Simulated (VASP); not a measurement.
# InP3 (R-3m) in VASP: notebook, part 2 of 2

VASP 6.6.1. The steps go on from the part before.

**3. Relaxation of shape and atoms at fixed volume, PBEsol (19.01 Å³/atom)**

This run uses another cell than the first one, of 19.01 Å³/atom.

Contents of INCAR:

```
PREC     = Accurate       # precision mode
ENCUT    = 600            # plane-wave cutoff, eV
EDIFF    = 1E-6           # SCF threshold, eV
ISMEAR   = 0              # smearing method
SIGMA    = 0.1            # smearing width, eV
LREAL    = False          # projectors in reciprocal space
LASPH    = True           # aspherical terms in the spheres
NELM     = 60             # most SCF steps
ALGO     = Normal         # electronic algorithm
ISIF     = 4              # what is computed and relaxed
LWAVE    = False          # write WAVECAR
LCHARG   = False          # write CHGCAR
GGA      = PS             # functional
IBRION   = 2              # ionic algorithm
NSW      = 50             # ionic steps
EDIFFG   = -0.01          # ionic threshold
```

Contents of KPOINTS:

```
Automatic mesh
0
Gamma
  6 6 6
```

Contents of POSCAR:

```
InP3
1.0
    3.6774588378      2.1231818500      3.2462490009
   -3.6774588378      2.1231818500      3.2462490009
    0.0000000000     -4.2463636999      3.2462490009
In P
2 6
Direct
    0.2732789770      0.2732789770      0.2732789770
    0.7267210230      0.7267210230      0.7267210230
    0.7947108744      0.2411926268      0.7947108744
    0.7947108744      0.7947108744      0.2411926268
    0.2411926268      0.7947108744      0.7947108744
    0.2052891256      0.7588073732      0.2052891256
    0.7588073732      0.2052891256      0.2052891256
    0.2052891256      0.2052891256      0.7588073732
```

Potentials or basis: VASP PAW PBE potentials, release 64 (In_d, P).

Command:

```sh
cat potpaw_PBE.64/In_d/POTCAR potpaw_PBE.64/P/POTCAR > POTCAR
mpirun -np 1 vasp_std > vasp.out
```

OUTCAR:

```text
PREC = Accurate
   ENCUT = 600
   EDIFF = 1E-6
   ISMEAR = 0
   LREAL = False
   LASPH = True
   NELM = 60
   ISIF = 4
   GGA = PS
   IBRION = 2
   NSW = 50
   EDIFFG = -0.01

 ion  position               nearest neighbor table
   1  0.273  0.273  0.273-   6 2.61   7 2.61   8 2.61   8 2.84   6 2.84   7 2.84
   2  0.727  0.727  0.727-   3 2.61   5 2.61   4 2.61   4 2.84   5 2.84   3 2.84
   3  0.795  0.241  0.795-   8 2.19   7 2.19   2 2.61   2 2.84
   4  0.795  0.795  0.241-   6 2.19   7 2.19   2 2.61   2 2.84
   5  0.241  0.795  0.795-   8 2.19   6 2.19   2 2.61   2 2.84
   6  0.205  0.759  0.205-   4 2.19   5 2.19   1 2.61   1 2.84
   7  0.759  0.205  0.205-   4 2.19   3 2.19   1 2.61   1 2.84
   8  0.205  0.205  0.759-   3 2.19   5 2.19   1 2.61   1 2.84

  LATTYP: Found a trigonal (rhomboedric) cell.
 ALAT       =     5.3450666271
 COS(alpha) =     0.0532847127

  Lattice vectors:

 A1 = (   3.6774588378,   2.1231818500,   3.2462490009)
 A2 = (  -3.6774588378,   2.1231818500,   3.2462490009)
 A3 = (   0.0000000000,  -4.2463636999,   3.2462490009)

Analysis of symmetry for initial positions (statically):
=====================================================================
 Subroutine PRICEL returns:
 Original cell was already a primitive cell.

 Routine SETGRP: Setting up the symmetry group for a
 trigonal (rhombohedral) supercell.

 Subroutine GETGRP returns: Found 12 space group operations
 (whereof 12 operations were pure point group operations)
 out of a pool of 12 trial point group operations.

The static configuration has the point symmetry D_3d.

Analysis of symmetry for dynamics (positions and initial velocities):
=====================================================================
 Subroutine PRICEL returns:
 Original cell was already a primitive cell.
[... 152 lines left out ...]
 non-spin polarized calculation
 Gauss-broadening in eV      SIGMA  =   0.10
  energy-cutoff  :      600.00
  volume of cell :      152.08
 maximum number of plane-waves:      5113
 NGX is ok and might be reduce to    48

--------------------------------------- Ionic step        1  -------------------------------------------

 number of electron      56.0000005 magnetization

 Free energy of the ion-electron system (eV)
  ---------------------------------------------------
  ext. energy  EPLUGINS =         0.00000000
  ---------------------------------------------------
  free energy    TOTEN  =       -41.30537555 eV

  energy without entropy =      -41.30167705  energy(sigma->0) =      -41.30352630

------------------------ aborting loop because EDIFF is reached ----------------------------------------

  FORCE on cell =-STRESS in cart. coord.  units (eV):
  Direction    XX          YY          ZZ          XY          YZ          ZX
  --------------------------------------------------------------------------------------
  -------------------------------------------------------------------------------------
  Total        2.9365476      2.9365476      2.2061166      0.0000000      0.0000000      0.0000000
  in kB       30.9370951     30.9370951     23.2418639      0.0000000      0.0000000      0.0000000
  external PRESSURE =      28.3720181 kB  Pullay stress =       0.0000000 kB
[... 107 lines left out ...]
  FREE ENERGIE OF THE ION-ELECTRON SYSTEM (eV)
  ---------------------------------------------------
  free  energy   TOTEN  =       -41.3152332298 eV

  energy  without entropy=      -41.3118027331  energy(sigma->0) =      -41.31351798

[... ionic steps 4 to 8 ...]

--------------------------------------- Ionic step        9  -------------------------------------------

 number of electron      55.9999988 magnetization

------------------------ aborting loop because EDIFF is reached ----------------------------------------
[... 79 lines left out ...]
--------------------------------------- Ionic step       11  -------------------------------------------

 number of electron      55.9999991 magnetization

 Free energy of the ion-electron system (eV)
  ---------------------------------------------------
  ext. energy  EPLUGINS =         0.00000000
  ---------------------------------------------------
  free energy    TOTEN  =       -41.31672298 eV

  energy without entropy =      -41.31322939  energy(sigma->0) =      -41.31497618

 E-fermi :   7.2306     XC(G=0): -10.5372

 val. band max:        7.2094757825   @ k =   0.0000   0.0000   0.0000
 cond. band min:       7.2553119746   @ k =   0.5000   0.5000  -0.0000
 fundamental gap:      0.0458361921
 Fermi energy:         7.2306248281

 k-point     1 :       0.0000    0.0000    0.0000
  band No.  band energies     occupation
      1      -7.3000      2.00000
      2      -7.3000      2.00000
      3      -7.2375      2.00000
      4      -7.1365      2.00000
      5      -7.1365      2.00000
      6      -7.0403      2.00000
[... 853 lines left out ...]
     32       9.9860      0.00000
     33      10.4766      0.00000

 [... further k-points ...]
[... 5 lines left out ...]
  --------------------------------------------------------------------------------------
  -------------------------------------------------------------------------------------
  Total        1.8826324      1.8826324      1.8616023      0.0000000      0.0000000      0.0000000
  in kB       19.8338959     19.8338959     19.6123396      0.0000000      0.0000000      0.0000000
  external PRESSURE =      19.7600438 kB  Pullay stress =       0.0000000 kB
[... 23 lines left out ...]
  FREE ENERGIE OF THE ION-ELECTRON SYSTEM (eV)
  ---------------------------------------------------
  free  energy   TOTEN  =       -41.3167229792 eV

  energy  without entropy=      -41.3132293886  energy(sigma->0) =      -41.31497618

 reached required accuracy - stopping structural energy minimisation
```

It took 9.1 min on 1 thread of Intel Xeon 6975P-C (Granite Rapids), shared host; peak memory 0.43 GiB.

What came out:

| Item | Value |
| --- | --- |
| Free energy | -41.3167 eV |
| Energy gained by relaxing | 1.4 meV/atom |
| Ionic steps | 11 |
| Pressure after relaxing | 2.0 GPa |
| Largest force after relaxing | 0.007 eV/Å |
| Band gap on the k mesh | zero (bands 28 and 29 overlap by 0.43 eV) |

Forces in eV/Å, atoms in the order of the input:
```
In   0.000  0.000  0.007
In   0.000  0.000 -0.007
P   -0.003  0.002  0.004
P    0.000 -0.004  0.004
P    0.003  0.002  0.004
P    0.003 -0.002 -0.004
P   -0.003 -0.002 -0.004
P    0.000  0.004 -0.004
```

The path:
| step | energy change (eV) | largest force (eV/Å) | pressure (GPa) | volume (Å³) |
| --- | --- | --- | --- | --- |
| 1 | 0.0000 | 0.2368 | 2.84 | 152.08 |
| 2 | -0.0098 | 0.0197 | 2.13 | 152.08 |
| 3 | -0.0099 | 0.0261 | 2.08 | 152.08 |
| 4 | -0.0104 | 0.0185 | 2.05 | 152.08 |
| 5 | -0.0107 | 0.0364 | 2.00 | 152.08 |
| 6 | -0.0107 | 0.0312 | 2.01 | 152.08 |
| 7 | -0.0109 | 0.0282 | 2.01 | 152.08 |
| 8 | -0.0112 | 0.0266 | 1.98 | 152.08 |
| 9 | -0.0109 | 0.0429 | 1.94 | 152.08 |
| 10 | -0.0112 | 0.0249 | 1.97 | 152.08 |
| 11 | -0.0113 | 0.0068 | 1.98 | 152.08 |

Final structure:
```xyz
8
Lattice="3.6921 2.1316 3.2205 -3.6921 2.1316 3.2205 0.0000 -4.2633 3.2205" Properties=species:S:1:pos:R:3 pbc="T T T"
In    0.0000    0.0000    2.6557
In    0.0000    0.0000    7.0059
P     2.0429   -1.1795    5.8813
P     0.0000    2.3590    5.8813
P    -2.0429   -1.1795    5.8813
P    -2.0429    1.1795    3.7802
P     2.0429    1.1795    3.7802
P     0.0000   -2.3590    3.7802
```

Caveat: semilocal functionals underestimate gaps, and a narrow one can read as zero; the PAW data sets were made with another functional, which shifts forces and pressure a little; spin-orbit coupling is left out, which moves the levels of the heavy elements.

**4. Relaxation of cell and atoms, PBEsol, target pressure 20 GPa, at which the enthalpy is minimised**

This run uses another cell than the first one, of 15.92 Å³/atom.

Contents of INCAR:

```
ALGO = Normal
EDIFF = 1E-7
EDIFFG = -0.008
ENCUT = 510
GGA = PS
GGA_COMPAT = False
IBRION = 2
ISIF = 3
ISMEAR = 0
KPAR = 8
LASPH = True
LCHARG = False
LREAL = False
LWAVE = False
NELM = 120
NELMIN = 4
NSW = 70
PREC = Accurate
PSTRESS = 200.0
SIGMA = 0.1
```

Contents of KPOINTS:

```
k-points
0
Gamma
  6 6 6
```

Contents of POSCAR:

```
InP3
1.0
    3.5277184995      2.0367292253      2.9534086402
   -3.5277184995      2.0367292253      2.9534086402
    0.0000000000     -4.0734584506      2.9534086401
In P
2 6
Direct
    0.2813303362      0.2813303362      0.2813303362
    0.7186696638      0.7186696638      0.7186696638
    0.7876059563      0.2347757589      0.7876059563
    0.7876059563      0.7876059563      0.2347757589
    0.2347757589      0.7876059563      0.7876059563
    0.2123940437      0.7652242411      0.2123940437
    0.7652242411      0.2123940437      0.2123940437
    0.2123940437      0.2123940437      0.7652242411
```

Command:

```sh
cat potpaw_PBE.64/In_d/POTCAR potpaw_PBE.64/P/POTCAR > POTCAR
mpirun -np 8 vasp_std > vasp.out
```

It took 2.4 min on 8 MPI ranks of Intel Xeon 6975P-C (Granite Rapids), shared host; peak memory 0.34 GiB.

Results (log left out):

```
Free energy                                                : -39.7789 eV
Relaxed volume                                             : 15.84 Å³/atom
Relaxed cell                                               : a = 5.023 Å, b = 5.023 Å, c = 5.023 Å, α = 90.27°, β = 90.27°, γ = 90.27°
Space group after relaxing (to 0.1 Å)                      : R-3m (No. 166)
Energy change on relaxing (the run minimises the enthalpy) : -2.5 meV/atom
Ionic steps                                                : 16
Pressure after relaxing                                    : 20.0 GPa
Largest force after relaxing                               : 0.007 eV/Å
Band gap on the k mesh                                     : zero (bands 28 and 29 overlap by 0.76 eV)
```

Forces on the atoms (eV/Å):
```
In   0.000  0.000 -0.007
In   0.000  0.000  0.007
P    0.000  0.000 -0.001
P    0.000  0.000 -0.001
P    0.000  0.000 -0.001
P    0.000  0.000  0.001
P    0.000  0.000  0.001
P    0.000  0.000  0.001
```

The path:
| step | energy change (eV) | largest force (eV/Å) | pressure (GPa) | volume (Å³) |
| --- | --- | --- | --- | --- |
| 1 | 0.0000 | 0.6902 | 22.50 | 127.32 |
| 2 | -0.5641 | 0.3269 | 14.22 | 131.95 |
| 3 | -0.3153 | 0.1930 | 18.43 | 129.44 |
| 4 | -0.1158 | 0.1027 | 19.74 | 127.65 |
| 5 | -0.0240 | 0.1063 | 20.33 | 126.89 |
| 6 | -0.0539 | 0.1117 | 19.78 | 127.10 |
| 7 | -0.0628 | 0.1381 | 19.60 | 127.17 |
| 8 | -0.0123 | 0.1676 | 20.14 | 126.75 |
| 9 | 0.0136 | 0.1825 | 20.42 | 126.54 |
| 10 | 0.0018 | 0.1436 | 20.27 | 126.61 |
| 11 | -0.0276 | 0.0332 | 19.87 | 126.83 |
| 12 | -0.0075 | 0.0118 | 20.12 | 126.66 |
| 13 | -0.0015 | 0.0156 | 20.19 | 126.61 |
| 14 | -0.0236 | 0.0169 | 19.95 | 126.79 |
| 15 | -0.0220 | 0.0157 | 19.97 | 126.78 |
| 16 | -0.0197 | 0.0072 | 20.01 | 126.76 |

Final structure:
```
CELL_PARAMETERS angstrom
3.56042 2.05561 2.88652
-3.56042 2.05561 2.88652
0.00000 -4.11122 2.88652
ATOMIC_POSITIONS crystal
In 0.28760 0.28760 0.28760
In 0.71240 0.71240 0.71240
P 0.78271 0.22896 0.78271
P 0.78271 0.78271 0.22896
P 0.22896 0.78271 0.78271
P 0.21729 0.77104 0.21729
P 0.77104 0.21729 0.21729
P 0.21729 0.21729 0.77104
```

Levels at points of the mesh, in eV from the Fermi level:
```
           k point  band 26  band 27  band 28  band 29  band 30  band 31
(0.00, 0.00, 0.00)    -2.14    -0.95    -0.95     0.18     1.21     1.46
(0.50, 0.00, 0.00)    -2.38    -1.62    -0.80    -0.60     2.05     2.47
(0.50, 0.50, 0.00)    -0.91    -0.74    -0.02     0.91     1.17     1.71
(0.50, 0.50, 0.50)     0.08     0.12     0.12     0.72     1.52     1.52
```

Caveat: the cell is relaxed towards a set pressure, so the run minimises the enthalpy, not the energy; semilocal functionals underestimate gaps, and a narrow one can read as zero; the PAW data sets were made with another functional, which shifts forces and pressure a little; spin-orbit coupling is left out, which moves the levels of the heavy elements.

**5. The runs side by side**

| task | cell | cutoff (eV) | second try | gap on the mesh (eV) | pressure (GPa) | largest force (eV/Å) |
| --- | --- | --- | --- | --- | --- | --- |
| relaxation of shape and atoms at fixed volume | relaxed from a = 5.287 Å, angles 87.5°, 8 atoms, atomic positions A | 600 | - | none | 4.2 | - |
| relaxation of shape and atoms at fixed volume | relaxed from a = 5.345 Å, angles 86.9°, 8 atoms, atomic positions B | 600 | - | none | 2.0 | 0.01 |
| relaxation of cell and atoms | relaxed to 20 GPa from a = 5.031 Å, angles 89.0°, 8 atoms, atomic positions C | 510 | timeout | none | 20.0 | 0.01 |

Alike in all rows: level PBEsol; potentials or basis VASP PAW PBE potentials, release 64 (In_d, P); no spin polarisation; k mesh 6 × 6 × 6; smearing gaussian 0.1 eV.

Caveats: semilocal functionals underestimate gaps, and a narrow one can read as zero; the PAW data sets were made with another functional, which shifts forces and pressure a little; spin-orbit coupling is left out, which moves the levels of the heavy elements; the cell is relaxed towards a set pressure, so the run minimises the enthalpy, not the energy (at least some runs).

Total energies depend on the potentials used, so only differences within one code and one set of settings carry meaning.

The gap in the log of VASP goes by the Fermi energy; the results here count the filled bands.